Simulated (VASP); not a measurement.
# BN (F-43m) in VASP: single point with PBE

Aim: the single point of BN with PBE.

All numbers are computed with VASP 6.6.1; they aren't measurements. Logs are shortened: lines on timing, memory, paths and dates and some standing lists are left out, and cuts for length are marked.

**1. The cell of the first run**

Symmetry: F-43m, No. 216, cubic system. Conventional cell: a = 3.624 Å, b = 3.624 Å, c = 3.624 Å, α = 90.00°, β = 90.00°, γ = 90.00°. B (site symmetry -43m) has 4 N at 1.57 Å within 2.1 Å. Within 2.1 Å of N (site symmetry -43m) lie 4 B at 1.57 Å.

**2. Single point, PBE**

Input file INCAR:

```
  PREC = Accurate
  ENCUT = 600
  EDIFF = 1E-6
  ISMEAR = -1
  SIGMA = 0.01
  LREAL = Auto
  LASPH = T
  NELM = 120
  ALGO = Normal
  ISIF = 2
  LWAVE = F
  LCHARG = T
  GGA = PE
  LELF = T
  LVHAR = T
  NBANDS = 141
  GGA_COMPAT = F
```

Input file KPOINTS:

```
Automatic mesh
0
Gamma
  1 1 1
  0.25 0.25 0.25
```

Input file POSCAR:

```
BN
1.0
    0.0000000000      5.4361655766      5.4361655766
    5.4361655766      0.0000000000      5.4361655766
    5.4361655766      5.4361655766      0.0000000000
B N
27 27
Direct
    0.0000000000      0.0000000000      0.0000000000
    0.0000000000      0.0000000000      0.3333333333
    0.0000000000      0.0000000000      0.6666666667
    0.0000000000      0.3333333333      0.0000000000
    0.0000000000      0.3333333333      0.3333333333
    0.0000000000      0.3333333333      0.6666666667
    0.0000000000      0.6666666667      0.0000000000
    0.0000000000      0.6666666667      0.3333333333
    0.0000000000      0.6666666667      0.6666666667
    0.3333333333      0.0000000000      0.0000000000
    0.3333333333      0.0000000000      0.3333333333
    0.3333333333      0.0000000000      0.6666666667
    0.3333333333      0.3333333333      0.0000000000
    0.3333333333      0.3333333333      0.3333333333
    0.3333333333      0.3333333333      0.6666666667
    0.3333333333      0.6666666667      0.0000000000
    0.3333333333      0.6666666667      0.3333333333
    0.3333333333      0.6666666667      0.6666666667
    0.6666666667      0.0000000000      0.0000000000
    0.6666666667      0.0000000000      0.3333333333
    0.6666666667      0.0000000000      0.6666666667
    0.6666666667      0.3333333333      0.0000000000
    0.6666666667      0.3333333333      0.3333333333
    0.6666666667      0.3333333333      0.6666666667
    0.6666666667      0.6666666667      0.0000000000
    0.6666666667      0.6666666667      0.3333333333
    0.6666666667      0.6666666667      0.6666666667
    0.0833333333      0.0833333333      0.0833333333
    0.0833333333      0.0833333333      0.4166666667
    0.0833333333      0.0833333333      0.7500000000
    0.0833333333      0.4166666667      0.0833333333
    0.0833333333      0.4166666667      0.4166666667
    0.0833333333      0.4166666667      0.7500000000
    0.0833333333      0.7500000000      0.0833333333
    0.0833333333      0.7500000000      0.4166666667
    0.0833333333      0.7500000000      0.7500000000
    0.4166666667      0.0833333333      0.0833333333
    0.4166666667      0.0833333333      0.4166666667
    0.4166666667      0.0833333333      0.7500000000
    0.4166666667      0.4166666667      0.0833333333
    0.4166666667      0.4166666667      0.4166666667
    0.4166666667      0.4166666667      0.7500000000
    0.4166666667      0.7500000000      0.0833333333
    0.4166666667      0.7500000000      0.4166666667
    0.4166666667      0.7500000000      0.7500000000
    0.7500000000      0.0833333333      0.0833333333
    0.7500000000      0.0833333333      0.4166666667
    0.7500000000      0.0833333333      0.7500000000
    0.7500000000      0.4166666667      0.0833333333
    0.7500000000      0.4166666667      0.4166666667
    0.7500000000      0.4166666667      0.7500000000
    0.7500000000      0.7500000000      0.0833333333
    0.7500000000      0.7500000000      0.4166666667
    0.7500000000      0.7500000000      0.7500000000
```

Potentials or basis: VASP PAW PBE potentials, release 64 (B, N).

Command:

```sh
$ cat potpaw_PBE.64/B/POTCAR potpaw_PBE.64/N/POTCAR > POTCAR
$ mpirun -np 1 vasp_std > vasp.out
```

OUTCAR:

```text
PREC = Accurate
   ENCUT = 600
   EDIFF = 1E-6
   ISMEAR = -1
   LREAL = Auto
   LASPH = T
   NELM = 120
   ISIF = 2
   GGA = PE

 ion  position               nearest neighbor table
   1  0.000  0.000  0.000-  28 1.57  30 1.57  34 1.57  46 1.57
   2  0.000  0.000  0.333-  29 1.57  28 1.57  35 1.57  47 1.57
   3  0.000  0.000  0.667-  30 1.57  29 1.57  36 1.57  48 1.57
   4  0.000  0.333  0.000-  31 1.57  28 1.57  33 1.57  49 1.57
   5  0.000  0.333  0.333-  50 1.57  31 1.57  29 1.57  32 1.57
   6  0.000  0.333  0.667-  33 1.57  32 1.57  30 1.57  51 1.57
[... 46 lines left out ...]
  53  0.750  0.750  0.417-  26 1.57  20 1.57   8 1.57  27 1.57
  54  0.750  0.750  0.750-  27 1.57  21 1.57  25 1.57   9 1.57

  LATTYP: Found a face centered cubic cell.
 ALAT       =    10.8723311532

  Lattice vectors:

 A1 = (   0.0000000000,   5.4361655766,   5.4361655766)
 A2 = (   5.4361655766,   0.0000000000,   5.4361655766)
 A3 = (   5.4361655766,   5.4361655766,   0.0000000000)

Analysis of symmetry for initial positions (statically):
=====================================================================
 Subroutine PRICEL returns following result:

  LATTYP: Found a face centered cubic cell.
 ALAT       =     3.6241103840

  Lattice vectors:

 A1 = (   0.0000000000,   1.8120551920,   1.8120551920)
 A2 = (   1.8120551920,   0.0000000000,   1.8120551920)
 A3 = (   1.8120551920,   1.8120551920,   0.0000000000)

  27 primitive cells build up your supercell.

 Routine SETGRP: Setting up the symmetry group for a
 face centered cubic supercell.

 Subroutine GETGRP returns: Found 24 space group operations
 (whereof 24 operations were pure point group operations)
 out of a pool of 48 trial point group operations.

The static configuration has the point symmetry T_d .

Analysis of symmetry for dynamics (positions and initial velocities):
=====================================================================
 Subroutine PRICEL returns following result:

  LATTYP: Found a face centered cubic cell.
 ALAT       =     3.6241103840

  Lattice vectors:

 A1 = (   0.0000000000,   1.8120551920,   1.8120551920)
 A2 = (   1.8120551920,   0.0000000000,   1.8120551920)
 A3 = (   1.8120551920,   1.8120551920,   0.0000000000)

  27 primitive cells build up your supercell.

 Routine SETGRP: Setting up the symmetry group for a
 face centered cubic supercell.

 Subroutine GETGRP returns: Found 24 space group operations
 (whereof 24 operations were pure point group operations)
 out of a pool of 48 trial point group operations.

The dynamic configuration has the point symmetry T_d .

 Subroutine INISYM returns: Found 24 space group operations
 (whereof 24 operations are pure point group operations),
 and found    27 'primitive' translations

----------------------------------------------------------------------------------------

                                     Primitive cell

  volume of cell :      11.8999

  direct lattice vectors                    reciprocal lattice vectors
     0.000000000  1.812055192  1.812055192    -0.275929785  0.275929785  0.275929785
     1.812055192  0.000000000  1.812055192     0.275929785 -0.275929785  0.275929785
     1.812055192  1.812055192  0.000000000     0.275929785  0.275929785 -0.275929785

  length of vectors
     2.562633028  2.562633028  2.562633028     0.477924407  0.477924407  0.477924407

  position of ions in fractional coordinates (direct lattice)
     0.000000000  0.000000000  0.000000000
     0.250000000  0.250000000  0.250000000

  ion indices of the primitive-cell ions
   primitive index   ion index
                 1           1
                 2          28

----------------------------------------------------------------------------------------

 KPOINTS: Automatic mesh

Automatic generation of k-mesh.
 Grid dimensions read from file:
 generate k-points for:    1    1    1

 Generating k-lattice:

  Cartesian coordinates                     Fractional coordinates (reciprocal lattice)
    -0.091976595  0.091976595  0.091976595     1.000000000  0.000000000  0.000000000
     0.091976595 -0.091976595  0.091976595     0.000000000  1.000000000  0.000000000
     0.091976595  0.091976595 -0.091976595     0.000000000  0.000000000  1.000000000

  Length of vectors
     0.159308136  0.159308136  0.159308136

  Shift w.r.t. Gamma in fractional coordinates (k-lattice)
     0.250000000  0.250000000  0.250000000

 Subroutine IBZKPT returns following result:
 ===========================================

 Found      1 irreducible k-points:

 Following reciprocal coordinates:
            Coordinates               Weight
  0.250000  0.250000  0.250000      8.000000
   k-points           NKPTS =      1   k-points in BZ     NKDIM =      1   number of bands    NBANDS=    141
   number of dos      NEDOS =    301   number of ions     NIONS =     54
   total plane-waves  NPLWV = 262144
   dimension x,y,z NGX =    64 NGY =   64 NGZ =   64
   dimension x,y,z NGXF=   128 NGYF=  128 NGZF=  128
   ions per type =              27  27
   NGX,Y,Z   is equivalent  to a cutoff of  13.84, 13.84, 13.84 a.u.
   NGXF,Y,Z  is equivalent  to a cutoff of  27.68, 27.68, 27.68 a.u.
 SYSTEM =  unknown system
   PREC   = accura    normal or accurate (medium, high low for compatibility)
   ISTART =      0    job   : 0-new  1-cont  2-samecut
   ICHARG =      2    charge: 1-file 2-atom 10-const
   ISPIN  =      1    spin polarized calculation?
   LNONCOLLINEAR =      F non collinear calculations
   LSORBIT =      F    spin-orbit coupling
   LASPH  =      T    aspherical Exc in radial PAW
   ENCUT  =  600.0 eV  44.10 Ry    6.64 a.u.  15.35 15.35 15.35*2*pi/ulx,y,z
   NELM   =    120;   NELMIN=  2; NELMDL= -5     # of ELM steps
   EDIFF  = 0.1E-05   stopping-criterion for ELM
   LREAL  =      T    real-space projection
   EDIFFG = 0.1E-04   stopping-criterion for IOM
   NSW    =      0    number of steps for IOM
   IBRION =     -1    ionic relax: 0-MD 1-quasi-New 2-CG
   NFREE  =      0    steps in history (QN), initial steepest desc. (CG)
   ISIF   =      2    stress and relaxation
   ISYM   =      2    0-nonsym 1-usesym 2-fastsym
   POTIM  = 0.5000    time-step for ionic-motion
   TEBEG  =    0.0;   TEEND  =   0.0 temperature during run
   PSTRESS=    0.0 pullay stress
   NELECT =     216.0000    total number of electrons
   NUPDOWN=      -1.0000    fix difference up-down
   EMIN   =  10.00;   EMAX   =-10.00  energy-range for DOS
   EFERMI =   0.00;   METHOD = LEGACY
   ISMEAR =    -1;   SIGMA  =   0.01  broadening in eV -4-tet -1-fermi 0-gaus
   EFERMI_NEDOS =   21; number of points for ismear=-14 and -15
   IALGO  =     38    algorithm
   IMIX   =      4    mixing-type and parameters
     AMIX     =   0.40;   BMIX     =  1.00
     AMIX_MAG =   1.60;   BMIX_MAG =  1.00
  volume/ion in A,a.u.               =       5.95        40.15
  Fermi-wavevector in a.u.,A,eV,Ry     =   1.434135  2.710122 27.983695  2.056744
  Thomas-Fermi vector in A             =   2.553577
   LORBIT       =      0    0 simple, 1 ext, 2 COOP (PROOUT), +10 PAW based schemes
   GGA     = PE    functional components
   LHFCALC =     F    Hartree Fock is set to
   AEXX    =    0.0000 exact exchange contribution
   IVDW    =     0    specifies the selected vdW correction
   LEPSILON=     F    determine dielectric tensor
   LRPA    =     F    only Hartree local field effects (RPA)
 non-spin polarized calculation
  energy-cutoff  :      600.00
  volume of cell :      321.30
 maximum number of plane-waves:     10750
 NGX is ok and might be reduce to    64

 number of electron     216.0000000 magnetization

 Free energy of the ion-electron system (eV)
  ---------------------------------------------------
  ext. energy  EPLUGINS =         0.00000000
  ---------------------------------------------------
  free energy    TOTEN  =      -466.38138304 eV

  energy without entropy =     -466.38138304  energy(sigma->0) =     -466.38138304

 E-fermi :   7.5161     XC(G=0): -12.7683

 val. band max:        7.1919118942   @ k =   0.2500   0.2500   0.2500
 cond. band min:      12.9616132821   @ k =   0.2500   0.2500   0.2500
 fundamental gap:      5.7697013880
 Fermi energy:         7.5160569717

 k-point     1 :       0.2500    0.2500    0.2500
  band No.  band energies     occupation
      1     -12.6306      2.00000
      2     -11.3275      2.00000
      3     -10.5113      2.00000
      4     -10.5113      2.00000
      5     -10.5113      2.00000
      6     -10.0884      2.00000
[... 112 lines left out ...]
    119      15.8053      0.00000
    120      15.8053      0.00000
 [bands above 120 left out]

------------------------ aborting loop because EDIFF is reached ----------------------------------------

  FORCE on cell =-STRESS in cart. coord.  units (eV):
  Direction    XX          YY          ZZ          XY          YZ          ZX
  --------------------------------------------------------------------------------------
  -------------------------------------------------------------------------------------
  Total        3.5997988      3.5997988      3.5997988     -0.0000000     -0.0000000      0.0000000
  in kB       17.9506753     17.9506753     17.9506753     -0.0000000     -0.0000000      0.0000000
  external PRESSURE =      17.9506753 kB  Pullay stress =       0.0000000 kB

 VOLUME and BASIS-vectors are now :
 -----------------------------------------------------------------------------
  energy-cutoff  :      600.00
  volume of cell :      321.30
      direct lattice vectors                 reciprocal lattice vectors
     0.000000000  5.436165577  5.436165577    -0.091976595  0.091976595  0.091976595
     5.436165577  0.000000000  5.436165577     0.091976595 -0.091976595  0.091976595
     5.436165577  5.436165577  0.000000000     0.091976595  0.091976595 -0.091976595

 POSITION                                       TOTAL-FORCE (eV/Angst)
 -----------------------------------------------------------------------------------
      0.00000      0.00000      0.00000        -0.000000     -0.000000     -0.000000
      1.81206      1.81206      0.00000         0.000000     -0.000000     -0.000000
      3.62411      3.62411      0.00000        -0.000000      0.000000     -0.000000
      1.81206      0.00000      1.81206        -0.000000     -0.000000     -0.000000
      3.62411      1.81206      1.81206         0.000000     -0.000000     -0.000000
      5.43617      3.62411      1.81206        -0.000000     -0.000000     -0.000000
[... 46 lines left out ...]
      6.34219      6.34219      8.15425         0.000000     -0.000000      0.000000
      8.15425      8.15425      8.15425         0.000000     -0.000000      0.000000
 -----------------------------------------------------------------------------------
    total drift:                                0.000002      0.000002      0.000002

  FREE ENERGIE OF THE ION-ELECTRON SYSTEM (eV)
  ---------------------------------------------------
  free  energy   TOTEN  =      -466.3813830363 eV

  energy  without entropy=     -466.3813830363  energy(sigma->0) =     -466.38138304
```

Run time: 3 min. Hardware: 1 thread of Intel Xeon 8481C, shared host; peak memory 0.55 GiB.

What came out:

- Free energy: -466.3814 eV
- Pressure: 1.8 GPa
- Band gap on the k mesh: 5.77 eV

Caveat: the k points lie up to 1.00 Å⁻¹ apart; a shifted mesh leaves out Γ, where band edges can lie.
